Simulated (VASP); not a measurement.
# Sn3GeO4 (P1) in VASP: single point with RPBE

Aim: the single point of Sn3GeO4 with RPBE.

Everything below comes from runs of VASP 6.6.1. Logs are shortened: lines on timing, memory, paths and dates and some standing lists are left out, and cuts for length are marked.

**1. The cell of the first run**

The typed cell holds 8 atoms: a = 5.171 Å, b = 5.546 Å, c = 5.790 Å, α = 92.23°, β = 90.22°, γ = 90.78°.

**2. Single point, RPBE**

Contents of INCAR:

```
SYSTEM = Sn3GeO4
ALGO     = Normal         ! electronic algorithm
EDIFF    = 1E-6           ! SCF threshold, eV
ENCUT    = 600            ! plane-wave cutoff, eV
GGA      = RP             ! functional
GGA_COMPAT= .False.      
ISIF     = 2              ! what is computed and relaxed
ISMEAR   = 1              ! smearing method
KPAR     = 4            
LASPH    = .True.         ! aspherical terms in the spheres
LCHARG   = .False.        ! write CHGCAR
LREAL    = .False.        ! projectors in reciprocal space
LWAVE    = .False.        ! write WAVECAR
NBANDS   = 50             ! bands
NELM     = 120            ! most SCF steps
PREC     = Accurate       ! precision mode
SIGMA    = 0.05           ! smearing width, eV
```

Contents of KPOINTS:

```
k-points
0
Gamma
  6 6 6
  0 0 0
```

Contents of POSCAR:

```
Sn3GeO4
1.0
    5.1713410611      0.0016582754      0.0014668117
   -0.0776760904      5.5459084960     -0.0075573249
   -0.0242495455     -0.2182049135      5.7856064310
Sn Ge O
3 1 4
Direct
    0.9428910522      0.5451834097      0.2204227443
    0.4475705936      0.9784687571      0.2160422791
    0.4391574352      0.4548227490      0.7735452247
    0.9400063696      0.0403690713      0.8016327313
    0.8067444386      0.3516929768      0.9104282222
    0.3198628186      0.6259492806      0.0952595201
    0.8183475489      0.8804945427      0.0752358475
    0.2854197432      0.1230192125      0.9074304307
```

Potentials or basis: VASP PAW PBE potentials, release 64 (Sn_d, Ge_d, O).

On the command line:

```
$ cat potpaw_PBE.64/Sn_d/POTCAR potpaw_PBE.64/Ge_d/POTCAR potpaw_PBE.64/O/POTCAR > POTCAR
$ mpirun -np 4 vasp_std > vasp.out
```

OUTCAR:

```text
SYSTEM = Sn3GeO4
   EDIFF = 1E-6
   ENCUT = 600
   GGA = RP
   ISIF = 2
   ISMEAR = 1
   LASPH = .True.
   LREAL = .False.
   NELM = 120
   PREC = Accurate

 ion  position               nearest neighbor table
   1  0.943  0.545  0.220-   6 2.13   5 2.17   7 2.18   2 3.52   2 3.54   3 3.68   3 3.68
   2  0.448  0.978  0.216-   6 2.15   7 2.15   8 2.16   1 3.52   1 3.54   3 3.75
   3  0.439  0.455  0.774-   5 2.15   6 2.15   8 2.17   1 3.68   1 3.68   2 3.75
   4  0.940  0.040  0.802-   8 1.93   7 1.95   5 1.95
   5  0.807  0.352  0.910-   4 1.95   3 2.15   1 2.17
   6  0.320  0.626  0.095-   1 2.13   2 2.15   3 2.15
   7  0.818  0.880  0.075-   4 1.95   2 2.15   1 2.18
   8  0.285  0.123  0.907-   4 1.93   2 2.16   3 2.17

  LATTYP: Found a triclinic cell.
 ALAT       =     9.6426617493
 B/A-ratio  =     0.6004328178
 C/A-ratio  =     0.5362981373
 COS(alpha) =     0.0039169896
 COS(beta)  =     0.5307787724
 COS(gamma) =     0.6249589176

  Lattice vectors:

 A1 = (  -5.1179145162,  -5.7657716849,   5.7916969442)
 A2 = (  -0.0242495455,  -0.2182049135,   5.7856064310)
 A3 = (  -5.1713410611,  -0.0016582754,  -0.0014668117)

Analysis of symmetry for initial positions (statically):
=====================================================================
 Subroutine PRICEL returns:
 Original cell was already a primitive cell.

 Routine SETGRP: Setting up the symmetry group for a
 triclinic supercell.

 Subroutine GETGRP returns: Found  1 space group operations
 (whereof  1 operations were pure point group operations)
 out of a pool of  2 trial point group operations.

The static configuration has the point symmetry C_1 .

Analysis of symmetry for dynamics (positions and initial velocities):
=====================================================================
 Subroutine PRICEL returns:
 Original cell was already a primitive cell.

 Routine SETGRP: Setting up the symmetry group for a
 triclinic supercell.

 Subroutine GETGRP returns: Found  1 space group operations
 (whereof  1 operations were pure point group operations)
 out of a pool of  2 trial point group operations.

The dynamic configuration has the point symmetry C_1 .

 Subroutine INISYM returns: Found  1 space group operations
 (whereof  1 operations are pure point group operations),
 and found     1 'primitive' translations

----------------------------------------------------------------------------------------

[... 104 lines left out ...]
   EDIFF  = 0.1E-05   stopping-criterion for ELM
   LREAL  =      F    real-space projection
[... 7 lines left out ...]
   TEBEG  =    0.0;   TEEND  =   0.0 temperature during run
   PSTRESS=    0.0 pullay stress
   NELECT =      80.0000    total number of electrons
   NUPDOWN=      -1.0000    fix difference up-down
   EMIN   =  10.00;   EMAX   =-10.00  energy-range for DOS
   EFERMI =   0.00;   METHOD = LEGACY
   ISMEAR =     1;   SIGMA  =   0.05  broadening in eV -4-tet -1-fermi 0-gaus
   EFERMI_NEDOS =   21; number of points for ismear=-14 and -15
   IALGO  =     38    algorithm
   IMIX   =      4    mixing-type and parameters
     AMIX     =   0.40;   BMIX     =  1.00
     AMIX_MAG =   1.60;   BMIX_MAG =  1.00
  volume/ion in A,a.u.               =      20.74       139.96
  Fermi-wavevector in a.u.,A,eV,Ry     =   1.283719  2.425876 22.421496  1.647933
  Thomas-Fermi vector in A             =   2.415955
   LORBIT       =      0    0 simple, 1 ext, 2 COOP (PROOUT), +10 PAW based schemes
   GGA     = RP    functional components
   LHFCALC =     F    Hartree Fock is set to
   AEXX    =    0.0000 exact exchange contribution
   IVDW    =     0    specifies the selected vdW correction
   LEPSILON=     F    determine dielectric tensor
   LRPA    =     F    only Hartree local field effects (RPA)
 non-spin polarized calculation
 Methfessel and Paxton  Order N= 1 SIGMA  =   0.05
  energy-cutoff  :      600.00
  volume of cell :      165.92
 maximum number of plane-waves:      5582
 NGX is ok and might be reduce to    42

 number of electron      80.0000006 magnetization

 Free energy of the ion-electron system (eV)
  ---------------------------------------------------
  ext. energy  EPLUGINS =         0.00000000
  ---------------------------------------------------
  free energy    TOTEN  =       -43.16872212 eV

  energy without entropy =      -43.16873770  energy(sigma->0) =      -43.16872731

 E-fermi :   4.2540     XC(G=0):  -8.9011

 val. band max:        4.2124396216   @ k =   0.0000   0.0000   0.0000
 cond. band min:       5.9332656854   @ k =   0.3333   0.5000   0.5000
 fundamental gap:      1.7208260637
 Fermi energy:         4.2539932088

 k-point     1 :       0.0000    0.0000    0.0000
  band No.  band energies     occupation
      1     -20.0179      2.00000
      2     -20.0124      2.00000
      3     -19.8973      2.00000
      4     -19.8893      2.00000
      5     -19.8271      2.00000
      6     -17.3262      2.00000
[... 1261 lines left out ...]
     49       9.7131      0.00000
     50       9.8403      0.00000

 [... further k-points ...]

------------------------ aborting loop because EDIFF is reached ----------------------------------------

  FORCE on cell =-STRESS in cart. coord.  units (eV):
  Direction    XX          YY          ZZ          XY          YZ          ZX
  --------------------------------------------------------------------------------------
  -------------------------------------------------------------------------------------
  Total        2.5536513      2.4716881      2.2146600     -0.0058083     -0.0277882     -0.0076220
  in kB       24.6585312     23.8670788     21.3851682     -0.0560860     -0.2683278     -0.0735999
  external PRESSURE =      23.3035927 kB  Pullay stress =       0.0000000 kB

 VOLUME and BASIS-vectors are now :
 -----------------------------------------------------------------------------
  energy-cutoff  :      600.00
  volume of cell :      165.92
      direct lattice vectors                 reciprocal lattice vectors
     5.171341061  0.001658275  0.001466812     0.193372310  0.002709620  0.000912686
    -0.077676090  5.545908496 -0.007557325    -0.000059752  0.180321539  0.006800600
    -0.024249546 -0.218204913  5.785606431    -0.000049103  0.000234854  0.172851380

 POSITION                                       TOTAL-FORCE (eV/Angst)
 -----------------------------------------------------------------------------------
      4.82832      2.97700      1.27254        -0.046349     -0.086184      0.265010
      2.23330      5.38010      1.24320        -0.028537      0.101835      0.263545
      2.21695      2.35434      4.47264        -0.033723      0.101089     -0.269816
      4.83852      0.05052      4.63901        -0.030994     -0.082873     -0.229045
      4.12256      1.75313      5.26590         0.032183      0.029176     -0.026059
      1.60319      3.45120      0.54687         0.042273     -0.040067      0.023441
      4.16174      4.86808      0.42983         0.038200      0.019592      0.004983
      1.44444      0.48472      5.24952         0.026948     -0.042567     -0.032059
 -----------------------------------------------------------------------------------
    total drift:                               -0.000784      0.000540      0.000256

  FREE ENERGIE OF THE ION-ELECTRON SYSTEM (eV)
  ---------------------------------------------------
  free  energy   TOTEN  =       -43.1687221221 eV

  energy  without entropy=      -43.1687376953  energy(sigma->0) =      -43.16872731
```

stdout:

```text
POSCAR found type information on POSCAR SnGeO
 POSCAR found :  3 types and       8 ions
 scaLAPACK will be used
 -----------------------------------------------------------------------------
|                                                                             |
|                                                                             |
|     You enforced a specific xc type in the INCAR file but a different       |
|     I HOPE YOU KNOW WHAT YOU ARE DOING!                                     |
|                                                                             |
 -----------------------------------------------------------------------------

 LDA part: xc-table for (Slater+PW92), standard interpolation
 POSCAR, INCAR and KPOINTS ok, starting setup
 FFT: planning ... GRIDC
 FFT: planning ... GRID_SOFT
 FFT: planning ... GRID
 WAVECAR not read
 entering main loop
```

It took 4.3 min on 4 MPI ranks of Intel Xeon Platinum 8375C at 2.90GHz (Ice Lake), shared host; peak memory 0.96 GiB.

What came out:

```
Free energy            : -43.1687 eV
Pressure               : 2.3 GPa
Largest force          : 0.290 eV/Å
Band gap on the k mesh : 1.72 eV (least direct gap 1.89 eV)
```

Forces in eV/Å, atoms in the order of the input:
```
Sn  -0.046 -0.086  0.265
Sn  -0.029  0.102  0.264
Sn  -0.034  0.101 -0.270
Ge  -0.031 -0.083 -0.229
O    0.032  0.029 -0.026
O    0.042 -0.040  0.023
O    0.038  0.020  0.005
O    0.027 -0.043 -0.032
```

Stress tensor (GPa, compression positive):
```
 2.47 -0.01 -0.01
-0.01  2.39 -0.03
-0.01 -0.03  2.14
```

Caveat: the PAW data sets were made with another functional, which shifts forces and pressure a little; spin-orbit coupling is left out, which moves the levels of the heavy elements.
